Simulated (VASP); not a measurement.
# Cd3O2 (I4/mmm) in VASP: notebook

Cd3O2 is run at these levels: PBE; tasks: relaxation of cell and atoms, single point.

Everything below comes from runs of VASP 6.6.1. Logs are shortened: lines on timing, memory, paths and dates and some standing lists are left out, and cuts for length are marked.

### 1 The cell of the first run

The structure is tetragonal, space group I4/mmm (No. 139). The conventional cell has a = 3.370 Å, b = 3.370 Å, c = 15.150 Å, α = 90.00°, β = 90.00°, γ = 90.00°. Within 3.1 Å of Cd (site symmetry 4mm) lie 5 O at 2.38 to 2.39 Å. Cd (site symmetry 4/mmm) has 2 O at 2.59 Å and 12 Cd at 3.37 to 3.52 Å within 3.6 Å. Within 3.1 Å of O (site symmetry 4mm) lie 6 Cd at 2.38 to 2.59 Å.

### 2 Relaxation of cell and atoms, PBE

INCAR reads:

```
PREC = Accurate
ENCUT = 600
EDIFF = 1E-7
ISMEAR = 0
SIGMA = 0.2
LREAL = False
LASPH = True
NELM = 120
ALGO = Normal
ISIF = 3
LWAVE = False
LCHARG = False
GGA = PE
IBRION = 2
NSW = 36
EDIFFG = -0.08
GGA_COMPAT = False
NELMIN = 4
```

KPOINTS reads:

```
regular mesh
0
Gamma
  7 7 7
```

POSCAR reads:

```
Cd3O2
1.0
   -1.6850000000      1.6850000000      7.5750000000
    1.6850000000     -1.6850000000      7.5750000000
    1.6850000000      1.6850000000     -7.5750000000
Cd O
3 2
Direct
    0.6710000000      0.6710000000      0.0000000000
    0.3290000000      0.3290000000      0.0000000000
    0.0000000000      0.0000000000      0.0000000000
    0.1710000000      0.1710000000      0.0000000000
    0.8290000000      0.8290000000      0.0000000000
```

Potentials or basis: VASP PAW PBE potentials, release 64 (Cd, O).

Launch:

```sh
$ cat potpaw_PBE.64/Cd/POTCAR potpaw_PBE.64/O/POTCAR > POTCAR
$ mpirun -np 1 vasp_std > vasp.out
```

OUTCAR:

```text
PREC = Accurate
   ENCUT = 600
   EDIFF = 1E-7
   ISMEAR = 0
   LREAL = False
   LASPH = True
   NELM = 120
   ISIF = 3
   GGA = PE
   IBRION = 2
   NSW = 36
   EDIFFG = -0.08
   NELMIN = 4

 ion  position               nearest neighbor table
   1  0.671  0.671  0.000-   4 2.38   4 2.38   4 2.38   4 2.38   5 2.39   2 3.38   2 3.38   2 3.38
                             2 3.38   3 3.52   3 3.52   3 3.52   3 3.52
   2  0.329  0.329  0.000-   5 2.38   5 2.38   5 2.38   5 2.38   4 2.39   1 3.38   1 3.38   1 3.38
                             1 3.38   3 3.52   3 3.52   3 3.52   3 3.52
   3  0.000  0.000  0.000-   4 2.59   5 2.59   1 3.52   2 3.52   1 3.52   1 3.52   1 3.52   2 3.52
                             2 3.52   2 3.52
   4  0.171  0.171  0.000-   1 2.38   1 2.38   1 2.38   1 2.38   2 2.39   3 2.59
   5  0.829  0.829  0.000-   2 2.38   2 2.38   2 2.38   2 2.38   1 2.39   3 2.59

  LATTYP: Found a body centered tetragonal cell.
 ALAT       =     3.3700000000
 C/A-ratio  =     4.4955489614

  Lattice vectors:

 A1 = (  -1.6850000000,   1.6850000000,   7.5750000000)
 A2 = (   1.6850000000,  -1.6850000000,   7.5750000000)
 A3 = (   1.6850000000,   1.6850000000,  -7.5750000000)

Analysis of symmetry for initial positions (statically):
=====================================================================
 Subroutine PRICEL returns:
 Original cell was already a primitive cell.

 Routine SETGRP: Setting up the symmetry group for a
 body centered tetragonal supercell.

 Subroutine GETGRP returns: Found 16 space group operations
 (whereof 16 operations were pure point group operations)
 out of a pool of 16 trial point group operations.

The static configuration has the point symmetry D_4h.

Analysis of symmetry for dynamics (positions and initial velocities):
=====================================================================
 Subroutine PRICEL returns:
 Original cell was already a primitive cell.

 Routine SETGRP: Setting up the symmetry group for a
 body centered tetragonal supercell.

 Subroutine GETGRP returns: Found 16 space group operations
 (whereof 16 operations were pure point group operations)
 out of a pool of 16 trial point group operations.

The dynamic configuration has the point symmetry D_4h.

 Subroutine INISYM returns: Found 16 space group operations
 (whereof 16 operations are pure point group operations),
 and found     1 'primitive' translations

----------------------------------------------------------------------------------------

                                     Primitive cell

  volume of cell :      86.0285

  direct lattice vectors                    reciprocal lattice vectors
    -1.685000000  1.685000000  7.575000000     0.000000000  0.296735905  0.066006601
     1.685000000 -1.685000000  7.575000000     0.296735905  0.000000000  0.066006601
     1.685000000  1.685000000 -7.575000000     0.296735905  0.296735905  0.000000000

  length of vectors
     7.940974436  7.940974436  7.940974436     0.303988600  0.303988600  0.419647941

  position of ions in fractional coordinates (direct lattice)
     0.671000000  0.671000000  0.000000000
     0.329000000  0.329000000  0.000000000
     0.000000000  0.000000000  0.000000000
     0.171000000  0.171000000  0.000000000
     0.829000000  0.829000000  0.000000000

  ion indices of the primitive-cell ions
   primitive index   ion index
                 1           1
                 2           2
                 3           3
                 4           4
                 5           5

----------------------------------------------------------------------------------------

 KPOINTS: regular mesh

Automatic generation of k-mesh.
 Grid dimensions read from file:
 generate k-points for:    7    7    7

 Generating k-lattice:

  Cartesian coordinates                     Fractional coordinates (reciprocal lattice)
     0.000000000  0.042390844  0.009429514     0.142857143  0.000000000  0.000000000
     0.042390844  0.000000000  0.009429514     0.000000000  0.142857143  0.000000000
     0.042390844  0.042390844  0.000000000     0.000000000  0.000000000  0.142857143

  Length of vectors
     0.043426943  0.043426943  0.059949706

  Shift w.r.t. Gamma in fractional coordinates (k-lattice)
     0.000000000  0.000000000  0.000000000

 Subroutine IBZKPT returns following result:
 ===========================================

 Found     40 irreducible k-points:

 Following reciprocal coordinates:
            Coordinates               Weight
  0.000000  0.000000  0.000000      1.000000
  0.142857  0.000000 -0.000000      8.000000
  0.285714  0.000000  0.000000      8.000000
  0.428571  0.000000 -0.000000      8.000000
  0.142857  0.142857 -0.000000      8.000000
  0.285714  0.142857 -0.000000     16.000000
[... 16 lines left out ...]
 -0.142857  0.285714  0.142857      8.000000
 -0.428571  0.428571  0.142857      8.000000
 [... further k-points ...]
   k-points           NKPTS =     40   k-points in BZ     NKDIM =     40   number of bands    NBANDS=     28
   number of dos      NEDOS =    301   number of ions     NIONS =      5
   total plane-waves  NPLWV = 262144
   dimension x,y,z NGX =    64 NGY =   64 NGZ =   64
   dimension x,y,z NGXF=   128 NGYF=  128 NGZF=  128
   ions per type =               3   2
   NGX,Y,Z   is equivalent  to a cutoff of  13.40, 13.40, 13.40 a.u.
   NGXF,Y,Z  is equivalent  to a cutoff of  26.80, 26.80, 26.80 a.u.
 SYSTEM =  unknown system
   PREC   = accura    normal or accurate (medium, high low for compatibility)
   ISTART =      0    job   : 0-new  1-cont  2-samecut
   ICHARG =      2    charge: 1-file 2-atom 10-const
   ISPIN  =      1    spin polarized calculation?
   LNONCOLLINEAR =      F non collinear calculations
   LSORBIT =      F    spin-orbit coupling
   LASPH  =      T    aspherical Exc in radial PAW
   ENCUT  =  600.0 eV  44.10 Ry    6.64 a.u.  15.86 15.86 15.86*2*pi/ulx,y,z
   NELM   =    120;   NELMIN=  4; NELMDL= -5     # of ELM steps
   EDIFF  = 0.1E-06   stopping-criterion for ELM
   LREAL  =      F    real-space projection
   EDIFFG = -.8E-01   stopping-criterion for IOM
   NSW    =     36    number of steps for IOM
   IBRION =      2    ionic relax: 0-MD 1-quasi-New 2-CG
   NFREE  =      1    steps in history (QN), initial steepest desc. (CG)
   ISIF   =      3    stress and relaxation
   ISYM   =      2    0-nonsym 1-usesym 2-fastsym
   POTIM  = 0.5000    time-step for ionic-motion
   TEBEG  =    0.0;   TEEND  =   0.0 temperature during run
   PSTRESS=    0.0 pullay stress
   NELECT =      48.0000    total number of electrons
   NUPDOWN=      -1.0000    fix difference up-down
   EMIN   =  10.00;   EMAX   =-10.00  energy-range for DOS
   EFERMI =   0.00;   METHOD = LEGACY
   ISMEAR =     0;   SIGMA  =   0.20  broadening in eV -4-tet -1-fermi 0-gaus
   EFERMI_NEDOS =   21; number of points for ismear=-14 and -15
   IALGO  =     38    algorithm
   IMIX   =      4    mixing-type and parameters
     AMIX     =   0.40;   BMIX     =  1.00
     AMIX_MAG =   1.60;   BMIX_MAG =  1.00
  volume/ion in A,a.u.               =      17.21       116.11
  Fermi-wavevector in a.u.,A,eV,Ry     =   1.347745  2.546869 24.713852  1.816417
  Thomas-Fermi vector in A             =   2.475471
   LORBIT       =      0    0 simple, 1 ext, 2 COOP (PROOUT), +10 PAW based schemes
   GGA     = PE    functional components
   LHFCALC =     F    Hartree Fock is set to
   AEXX    =    0.0000 exact exchange contribution
   IVDW    =     0    specifies the selected vdW correction
   LEPSILON=     F    determine dielectric tensor
   LRPA    =     F    only Hartree local field effects (RPA)
 conjugate gradient relaxation of ions
 non-spin polarized calculation
 Gauss-broadening in eV      SIGMA  =   0.20
  energy-cutoff  :      600.00
  volume of cell :       86.03
 maximum number of plane-waves:      2891
   NGX = 31   NGY = 31   NGZ = 31

--------------------------------------- Ionic step        1  -------------------------------------------

 number of electron      48.0000003 magnetization

 Free energy of the ion-electron system (eV)
  ---------------------------------------------------
  ext. energy  EPLUGINS =         0.00000000
  ---------------------------------------------------
  free energy    TOTEN  =       -15.48913048 eV

  energy without entropy =      -15.47704368  energy(sigma->0) =      -15.48308708

------------------------ aborting loop because EDIFF is reached ----------------------------------------

  FORCE on cell =-STRESS in cart. coord.  units (eV):
  Direction    XX          YY          ZZ          XY          YZ          ZX
  --------------------------------------------------------------------------------------
  -------------------------------------------------------------------------------------
  Total       -2.0792140     -2.0792140      0.0179580      0.0000000      0.0000000      0.0000000
  in kB      -38.7228517    -38.7228517      0.3344465      0.0000000      0.0000000      0.0000000
  external PRESSURE =     -25.7037523 kB  Pullay stress =       0.0000000 kB
[... 141 lines left out ...]
  energy  without entropy=      -15.5350538555  energy(sigma->0) =      -15.53991538

--------------------------------------- Ionic step        5  -------------------------------------------

 number of electron      47.9999997 magnetization

 Free energy of the ion-electron system (eV)
  ---------------------------------------------------
  ext. energy  EPLUGINS =         0.00000000
  ---------------------------------------------------
  free energy    TOTEN  =       -15.54947467 eV

  energy without entropy =      -15.54048253  energy(sigma->0) =      -15.54497860

 E-fermi :   2.4195     XC(G=0): -10.7772

 val. band max:        2.3639080119   @ k =  -0.1429   0.2857   0.1429
 cond. band min:       2.4522041348   @ k =  -0.1429  -0.2857   0.1429
 fundamental gap:      0.0882961228
 Fermi energy:         2.4195081017

 k-point     1 :       0.0000    0.0000    0.0000
  band No.  band energies     occupation
      1     -15.9300      2.00000
      2     -15.6099      2.00000
      3      -6.5489      2.00000
      4      -6.2940      2.00000
      5      -6.0944      2.00000
      6      -5.9538      2.00000
[... 733 lines left out ...]
     27       6.3433      0.00000
     28       7.7464      0.00000

 [... further k-points ...]
[... 5 lines left out ...]
  --------------------------------------------------------------------------------------
  -------------------------------------------------------------------------------------
  Total        0.1711974      0.1711974      0.1059637      0.0000000      0.0000000      0.0000000
  in kB        3.2838754      3.2838754      2.0325750      0.0000000      0.0000000      0.0000000
  external PRESSURE =       2.8667753 kB  Pullay stress =       0.0000000 kB
[... 20 lines left out ...]
  FREE ENERGIE OF THE ION-ELECTRON SYSTEM (eV)
  ---------------------------------------------------
  free  energy   TOTEN  =       -15.5494746742 eV

  energy  without entropy=      -15.5404825255  energy(sigma->0) =      -15.54497860

 reached required accuracy - stopping structural energy minimisation
```

Run time: 23 min. Hardware: 1 thread of Intel Xeon 8259CL, shared host; peak memory 0.66 GiB.

What came out:

```
Free energy                           : -15.5495 eV
Relaxed volume                        : 16.71 Å³/atom
Relaxed cell                          : a = 8.100 Å, b = 8.100 Å, c = 8.100 Å, α = 156.63°, β = 156.63°, γ = 33.28°
Space group after relaxing (to 0.1 Å) : I4/mmm (No. 139)
Energy gained by relaxing             : 12.1 meV/atom
Ionic steps                           : 5
Pressure after relaxing               : 0.3 GPa
Largest force after relaxing          : 0.065 eV/Å
Band gap on the k mesh                : zero (bands 24 and 25 overlap by 2.06 eV)
```

Forces in eV/Å, atoms in the order of the input:
```
Cd   0.000  0.000  0.059
Cd   0.000  0.000 -0.059
Cd   0.000  0.000  0.000
O    0.000  0.000  0.065
O    0.000  0.000 -0.065
```

The path:
```csv
step,energy change (eV),largest force (eV/Å),pressure (GPa),volume (Å³)
1,0.0000,0.1052,-2.57,86.03
2,-0.0427,0.2148,0.99,82.63
3,-0.0428,0.2104,0.83,82.76
4,-0.0556,0.0806,0.53,83.11
5,-0.0603,0.0647,0.29,83.53
```

Final structure:
```
CELL_PARAMETERS angstrom
-1.64034 1.64034 7.76058
1.64034 -1.64034 7.76058
1.64034 1.64034 -7.76058
ATOMIC_POSITIONS crystal
Cd 0.66905 0.66905 0.00000
Cd 0.33095 0.33095 0.00000
Cd 0.00000 0.00000 0.00000
O 0.17198 0.17198 0.00000
O 0.82802 0.82802 0.00000
```

Levels at points of the mesh, in eV from the Fermi level:
```csv
k point,band 21,band 22,band 23,band 24,band 25,band 26,band 27,band 28
"(0.00, 0.00, 0.00)",-3.19,-3.19,-2.83,-2.83,0.37,0.78,4.76,6.87
```

Caveat: the relaxation stopped at a loose force limit of 0.08 eV/Å, so its end isn't a converged minimum.

### 3 Single point, PBE

This run uses another cell than the first one, of 19.29 Å³/atom.

INCAR reads:

```
PREC = Accurate
ENCUT = 700
EDIFF = 1E-6
ISMEAR = 0
SIGMA = 0.2
LREAL = False
LASPH = True
NELM = 120
ALGO = Normal
ISIF = 2
LWAVE = False
LCHARG = False
GGA = PE
NBANDS = 44
GGA_COMPAT = False
```

KPOINTS reads:

```
regular mesh
0
Gamma
  4 4 4
```

POSCAR reads:

```
Cd3O2
1.0
   -2.3581957365      2.3581957365      4.3350018735
    2.3581957365     -2.3581957365      4.3350018735
    2.3581957365      2.3581957365     -4.3350018735
Cd O
3 2
Direct
    0.7500000000      0.2500000000      0.5000000000
    0.2500000000      0.7500000000      0.5000000000
    0.5000000000      0.5000000000      0.0000000000
    0.5000000000      0.0000000000      0.5000000000
    0.0000000000      0.5000000000      0.5000000000
```

Potentials or basis: VASP PAW PBE potentials, release 64 (Cd_sv_GW, O).

Launch:

```sh
$ cat potpaw_PBE.64/Cd_sv_GW/POTCAR potpaw_PBE.64/O/POTCAR > POTCAR
$ mpirun -np 1 vasp_std > vasp.out
```

OUTCAR:

```text
PREC = Accurate
   ENCUT = 700
   EDIFF = 1E-6
   ISMEAR = 0
   LREAL = False
   LASPH = True
   NELM = 120
   ISIF = 2
   GGA = PE

 ion  position               nearest neighbor table
   1  0.750  0.250  0.500-   4 2.17   5 2.17
   2  0.250  0.750  0.500-   4 2.17   5 2.17
   3  0.500  0.500  0.000-
   4  0.500  0.000  0.500-   1 2.17   2 2.17
   5  0.000  0.500  0.500-   1 2.17   2 2.17

  LATTYP: Found a body centered tetragonal cell.
 ALAT       =     4.7163914730
 C/A-ratio  =     1.8382705924

[... 796 lines left out ...]
  --------------------------------------------------------------------------------------
  -------------------------------------------------------------------------------------
  Total       -0.1432685     -0.1432685      0.2801363      0.0000000      0.0000000     -0.0000000
  in kB       -2.3804130     -2.3804130      4.6544782      0.0000000      0.0000000     -0.0000000
  external PRESSURE =      -0.0354492 kB  Pullay stress =       0.0000000 kB

 VOLUME and BASIS-vectors are now :
 -----------------------------------------------------------------------------
  energy-cutoff  :      700.00
  volume of cell :       96.43
      direct lattice vectors                 reciprocal lattice vectors
    -2.358195736  2.358195736  4.335001874     0.000000000  0.212026505  0.115340204
     2.358195736 -2.358195736  4.335001874     0.212026505  0.000000000  0.115340204
     2.358195736  2.358195736 -4.335001874     0.212026505  0.212026505  0.000000000

 POSITION                                       TOTAL-FORCE (eV/Angst)
 -----------------------------------------------------------------------------------
      0.00000      2.35820      2.16750        -0.000000     -0.000000      0.000000
      2.35820      0.00000      2.16750         0.000000      0.000000     -0.000000
      0.00000      0.00000      4.33500        -0.000000      0.000000     -0.000000
      0.00000      2.35820      0.00000        -0.000000      0.000000     -0.000000
      2.35820      0.00000      0.00000        -0.000000      0.000000     -0.000000
 -----------------------------------------------------------------------------------
    total drift:                                0.000000     -0.000000      0.000000

  FREE ENERGIE OF THE ION-ELECTRON SYSTEM (eV)
  ---------------------------------------------------
  free  energy   TOTEN  =       -14.1115308980 eV

  energy  without entropy=      -14.0549032045  energy(sigma->0) =      -14.08321705
```

stdout:

```text
POSCAR found type information on POSCAR CdO
 POSCAR found :  2 types and       5 ions
 scaLAPACK will be used
 LDA part: xc-table for (Slater+PW92), standard interpolation
 POSCAR, INCAR and KPOINTS ok, starting setup
 FFT: planning ... GRIDC
 FFT: planning ... GRID_SOFT
 FFT: planning ... GRID
 WAVECAR not read
 entering main loop
```

It took 4.7 min on 1 thread of AMD EPYC 7R43 (Zen 3), shared host; peak memory 0.3 GiB.

Results:

- Free energy: -14.1115 eV
- Pressure: 0.0 GPa
- Band gap on the k mesh: zero (bands 36 and 37 overlap by 1.12 eV)

Stress tensor (GPa, compression positive):
```
-0.24  0.00  0.00
 0.00 -0.24  0.00
 0.00  0.00  0.47
```

Caveat: the k points lie up to 0.38 Å⁻¹ apart, too coarse for converged energies and pressures of a metal.

The gap in the log of VASP goes by the Fermi energy; the results here count the filled bands.